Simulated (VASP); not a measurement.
# MnS (Fm-3m) in VASP: settings compared, part 3 of 4

VASP 6.6.1. The steps go on from the part before.

## Step 4: Single point, PBEsol+D3(BJ), collinear spin, ferromagnetic start

This run uses another cell than the first one, of 15.76 Å³/atom.

Contents of INCAR:

```
SYSTEM = MnS
PREC = Accurate
ENCUT = 520
EDIFF = 1E-6
ISMEAR = -1
SIGMA = 0.05
LREAL = .False.
LASPH = .True.
NELM = 150
ALGO = Normal
ISIF = 2
LWAVE = .False.
LCHARG = .False.
ISPIN = 2
MAGMOM = 4 0
LORBIT = 11
LMAXMIX = 4
GGA = PS
IVDW = 12
NBANDS = 20
```

Contents of KPOINTS:

```
regular mesh
0
Gamma
  9 9 9
  0 0 0
```

Contents of POSCAR:

```
MnS
1.0
    0.0000000000      2.5073606049      2.5073606049
    2.5073606049      0.0000000000      2.5073606049
    2.5073606049      2.5073606049      0.0000000000
Mn S
1 1
Direct
    0.0000000000      0.0000000000      0.0000000000
    0.5000000000      0.5000000000      0.5000000000
```

Potentials or basis: VASP PAW PBE potentials, release 64 (Mn_pv, S).

The run is started by

```bash
$ cat potpaw_PBE.64/Mn_pv/POTCAR potpaw_PBE.64/S/POTCAR > POTCAR
$ mpirun -np 1 vasp_std > vasp.out
```

OUTCAR:

```text
SYSTEM = MnS
   PREC = Accurate
   ENCUT = 520
   EDIFF = 1E-6
   ISMEAR = -1
   LREAL = .False.
   LASPH = .True.
   NELM = 150
   ISIF = 2
   ISPIN = 2
   LORBIT = 11
   GGA = PS
   IVDW = 12
 IVDW          = 12

 ion  position               nearest neighbor table
   1  0.000  0.000  0.000-   2 2.51   2 2.51   2 2.51   2 2.51   2 2.51   2 2.51
   2  0.500  0.500  0.500-   1 2.51   1 2.51   1 2.51   1 2.51   1 2.51   1 2.51

  LATTYP: Found a face centered cubic cell.
 ALAT       =     5.0147212098

  Lattice vectors:

 A1 = (   0.0000000000,   2.5073606049,   2.5073606049)
 A2 = (   2.5073606049,   0.0000000000,   2.5073606049)
 A3 = (   2.5073606049,   2.5073606049,   0.0000000000)

Analysis of symmetry for initial positions (statically):
=====================================================================
 Subroutine PRICEL returns:
 Original cell was already a primitive cell.

 Routine SETGRP: Setting up the symmetry group for a
 face centered cubic supercell.

 Subroutine GETGRP returns: Found 48 space group operations
 (whereof 48 operations were pure point group operations)
 out of a pool of 48 trial point group operations.

The static configuration has the point symmetry O_h .

Analysis of symmetry for dynamics (positions and initial velocities):
=====================================================================
 Subroutine PRICEL returns:
 Original cell was already a primitive cell.

 Routine SETGRP: Setting up the symmetry group for a
 face centered cubic supercell.

 Subroutine GETGRP returns: Found 48 space group operations
 (whereof 48 operations were pure point group operations)
 out of a pool of 48 trial point group operations.

The dynamic configuration has the point symmetry O_h .

Analysis of structural, dynamic, and magnetic symmetry:
=====================================================================
 Subroutine PRICEL returns:
 Original cell was already a primitive cell.

 Routine SETGRP: Setting up the symmetry group for a
 face centered cubic supercell.

 Subroutine GETGRP returns: Found 48 space group operations
 (whereof 48 operations were pure point group operations)
 out of a pool of 48 trial point group operations.

The overall configuration has the point symmetry O_h .

 Subroutine INISYM returns: Found 48 space group operations
 (whereof 48 operations are pure point group operations),
 and found     1 'primitive' translations

----------------------------------------------------------------------------------------

                                     Primitive cell

  volume of cell :      31.5268

  direct lattice vectors                    reciprocal lattice vectors
     0.000000000  2.507360605  2.507360605    -0.199412880  0.199412880  0.199412880
     2.507360605  0.000000000  2.507360605     0.199412880 -0.199412880  0.199412880
     2.507360605  2.507360605  0.000000000     0.199412880  0.199412880 -0.199412880

  length of vectors
     3.545943373  3.545943373  3.545943373     0.345393240  0.345393240  0.345393240

  position of ions in fractional coordinates (direct lattice)
     0.000000000  0.000000000  0.000000000
     0.500000000  0.500000000  0.500000000

  ion indices of the primitive-cell ions
   primitive index   ion index
                 1           1
                 2           2

[... 66 lines left out ...]
   LNONCOLLINEAR =      F non collinear calculations
   LSORBIT =      F    spin-orbit coupling
   LASPH  =      T    aspherical Exc in radial PAW
   ENCUT  =  520.0 eV  38.22 Ry    6.18 a.u.   6.59  6.59  6.59*2*pi/ulx,y,z
   NELM   =    150;   NELMIN=  2; NELMDL= -5     # of ELM steps
   EDIFF  = 0.1E-05   stopping-criterion for ELM
   LREAL  =      F    real-space projection
   EDIFFG = 0.1E-04   stopping-criterion for IOM
   NSW    =      0    number of steps for IOM
   IBRION =     -1    ionic relax: 0-MD 1-quasi-New 2-CG
   NFREE  =      0    steps in history (QN), initial steepest desc. (CG)
   ISIF   =      2    stress and relaxation
   ISYM   =      2    0-nonsym 1-usesym 2-fastsym
   POTIM  = 0.5000    time-step for ionic-motion
   TEBEG  =    0.0;   TEEND  =   0.0 temperature during run
   PSTRESS=    0.0 pullay stress
   NELECT =      19.0000    total number of electrons
   NUPDOWN=      -1.0000    fix difference up-down
   EMIN   =  10.00;   EMAX   =-10.00  energy-range for DOS
   EFERMI =   0.00;   METHOD = LEGACY
   ISMEAR =    -1;   SIGMA  =   0.05  broadening in eV -4-tet -1-fermi 0-gaus
   EFERMI_NEDOS =   21; number of points for ismear=-14 and -15
   IALGO  =     38    algorithm
   IMIX   =      4    mixing-type and parameters
     AMIX     =   0.40;   BMIX     =  1.00
     AMIX_MAG =   1.60;   BMIX_MAG =  1.00
  volume/ion in A,a.u.               =      15.76       106.38
  Fermi-wavevector in a.u.,A,eV,Ry     =   1.382821  2.613152 26.016970  1.912193
  Thomas-Fermi vector in A             =   2.507476
   LORBIT       =     11    0 simple, 1 ext, 2 COOP (PROOUT), +10 PAW based schemes
   GGA     = PS    functional components
   LHFCALC =     F    Hartree Fock is set to
   AEXX    =    0.0000 exact exchange contribution
   IVDW    =    12    specifies the selected vdW correction
   LEPSILON=     F    determine dielectric tensor
   LRPA    =     F    only Hartree local field effects (RPA)
 spin polarized calculation
  energy-cutoff  :      520.00
  volume of cell :       31.53
 maximum number of plane-waves:       869
   NGX = 13   NGY = 13   NGZ = 13

 number of electron      19.0000004 magnetization       4.2855115

 Free energy of the ion-electron system (eV)
  ---------------------------------------------------
  ext. energy  EPLUGINS =         0.00000000
  ---------------------------------------------------
  free energy    TOTEN  =       -14.97179867 eV

  energy without entropy =      -14.95974253  energy(sigma->0) =      -14.96577060

 E-fermi :   7.8532     XC(G=0): -11.3962

 val. band max:        7.8446499143   @ k =   0.4444   0.1111   0.0000
 cond. band min:       7.8653608431   @ k =   0.0000   0.0000   0.0000
 fundamental gap:      0.0207109288
 Fermi energy:         7.8531666043

 spin component 1

 k-point     1 :       0.0000    0.0000    0.0000
  band No.  band energies     occupation
      1     -42.4707      1.00000
      2     -42.4707      1.00000
      3     -42.4707      1.00000
      4      -7.5632      1.00000
      5       4.4788      1.00000
      6       4.4788      1.00000
[... 541 lines left out ...]
     19      23.2236      0.00000
     20      23.2236      0.00000

 [... further k-points ...]

 spin component 2

 k-point     1 :       0.0000    0.0000    0.0000
  band No.  band energies     occupation
      1     -38.3487      1.00000
      2     -38.3487      1.00000
      3     -38.3487      1.00000
      4      -7.2660      1.00000
      5       6.0569      1.00000
      6       6.0569      1.00000
[... 541 lines left out ...]
     19      23.6862      0.00000
     20      23.6862      0.00000

 [... further k-points ...]

------------------------ aborting loop because EDIFF is reached ----------------------------------------

 Edisp (eV)   -0.79397

 E8    (eV) :    -0.5040

  FORCE on cell =-STRESS in cart. coord.  units (eV):
  Direction    XX          YY          ZZ          XY          YZ          ZX
  --------------------------------------------------------------------------------------
  -------------------------------------------------------------------------------------
  Total       0.04163     0.04163     0.04163     0.00000     0.00000    -0.00000
  in kB       2.11547     2.11547     2.11547     0.00000     0.00000    -0.00000
  external pressure =        2.12 kB  Pullay stress =        0.00 kB

 VOLUME and BASIS-vectors are now :
 -----------------------------------------------------------------------------
  energy-cutoff  :      520.00
  volume of cell :       31.53
      direct lattice vectors                 reciprocal lattice vectors
     0.000000000  2.507360605  2.507360605    -0.199412880  0.199412880  0.199412880
     2.507360605  0.000000000  2.507360605     0.199412880 -0.199412880  0.199412880
     2.507360605  2.507360605  0.000000000     0.199412880  0.199412880 -0.199412880

 POSITION                                       TOTAL-FORCE (eV/Angst)
 -----------------------------------------------------------------------------------
      0.00000      0.00000      0.00000         0.000000      0.000000     -0.000000
      2.50736      2.50736      2.50736         0.000000      0.000000      0.000000
 -----------------------------------------------------------------------------------
    total drift:                               -0.000000      0.000000      0.000000

  FREE ENERGIE OF THE ION-ELECTRON SYSTEM (eV)
  ---------------------------------------------------
  free  energy   TOTEN  =       -15.7657733323 eV

  energy  without entropy=      -15.7537171956  energy(sigma->0) =      -15.75974526

 total charge

# of ion       s       p       d       tot
------------------------------------------
    1        0.240   6.202   4.997  11.439
    2        1.322   2.387   0.000   3.709
--------------------------------------------------
tot          1.562   8.589   4.997  15.148

 magnetization (x)

# of ion       s       p       d       tot
------------------------------------------
    1        0.052   0.042   3.837   3.932
    2        0.026   0.043   0.000   0.069
--------------------------------------------------
tot          0.078   0.086   3.837   4.000
```

OSZICAR:

```text
N       E                     dE             d eps       ncg     rms          rms(c)
DAV:   1     0.152125002669E+03    0.15213E+03   -0.10270E+04  2832   0.101E+03
DAV:   2    -0.826452092450E+01   -0.16039E+03   -0.15042E+03  2924   0.289E+02
DAV:   3    -0.160990276018E+02   -0.78345E+01   -0.77310E+01  3216   0.685E+01
DAV:   4    -0.161906564685E+02   -0.91629E-01   -0.91543E-01  3116   0.748E+00
DAV:   5    -0.161918282984E+02   -0.11718E-02   -0.11718E-02  3184   0.901E-01    0.129E+01
DAV:   6    -0.151918688501E+02    0.99996E+00   -0.61389E+00  3080   0.308E+01    0.111E+01
DAV:   7    -0.149734133508E+02    0.21846E+00   -0.97412E-01  3076   0.146E+01    0.597E+00
DAV:   8    -0.149768411294E+02   -0.34278E-02   -0.30576E-02  3148   0.147E+00    0.352E+00
DAV:   9    -0.149675088479E+02    0.93323E-02   -0.12865E-02  3384   0.118E+00    0.758E-01
DAV:  10    -0.149717824599E+02   -0.42736E-02   -0.56040E-03  3104   0.659E-01    0.271E-01
DAV:  11    -0.149717856820E+02   -0.32220E-05   -0.44895E-04  3528   0.186E-01    0.102E-01
DAV:  12    -0.149717700205E+02    0.15661E-04   -0.23400E-04  3124   0.940E-02    0.797E-02
DAV:  13    -0.149717903392E+02   -0.20319E-04   -0.80208E-06  3072   0.279E-02    0.484E-02
DAV:  14    -0.149717971663E+02   -0.68271E-05   -0.99340E-06  3348   0.301E-02    0.138E-02
DAV:  15    -0.149717986960E+02   -0.15297E-05   -0.20622E-06  2844   0.127E-02    0.529E-03
DAV:  16    -0.149717986717E+02    0.24359E-07   -0.89969E-08  1488   0.186E-03
   1 F= -.15765773E+02 E0= -.15759745E+02  d E =-.120561E-01  mag=     4.2854
```

Run time: 23 s. Hardware: 1 thread of AMD EPYC 9R45 (Zen 5), shared host; peak memory 0.17 GiB.

What came out:

* Free energy: -15.7658 eV
* Pressure: 0.2 GPa
* Net moment: 4.29 μB per cell
* Site moments: Mn +3.93; S +0.07 μB
* Valence electrons inside the program's atomic spheres: Mn 11.44; S 3.71
* Dispersion energy per atom: -0.397 eV

Levels at points of the mesh, in eV from the Fermi level:
Spin up:
| k point | band 8 | band 9 | band 10 | band 11 | band 12 | band 13 | band 14 | band 15 | band 16 | band 17 |
| --- | --- | --- | --- | --- | --- | --- | --- | --- | --- | --- |
| (0.00, 0.00, 0.00) | -3.27 | -3.27 | -2.02 | -2.02 | -2.02 | 2.56 | 8.83 | 8.83 | 8.83 | 10.58 |
Spin down:
```csv
k point,band 3,band 4,band 5,band 6,band 7,band 8,band 9,band 10,band 11,band 12
"(0.00, 0.00, 0.00)",-46.20,-15.12,-1.80,-1.80,-1.80,-0.11,-0.11,-0.11,0.01,0.01
```

Caveat: the PAW data sets were made with another functional, which shifts forces and pressure a little; a cell with one magnetic atom can't hold antiferromagnetic order, which such compounds often take; semilocal functionals often make such compounds metallic where correlation or magnetic order opens a gap, which also shifts bond lengths. With open d or f shells a metallic result of PBEsol can be an artefact of self-interaction; +U or a hybrid may open a gap.

(Part 3 of 4 ends here.)
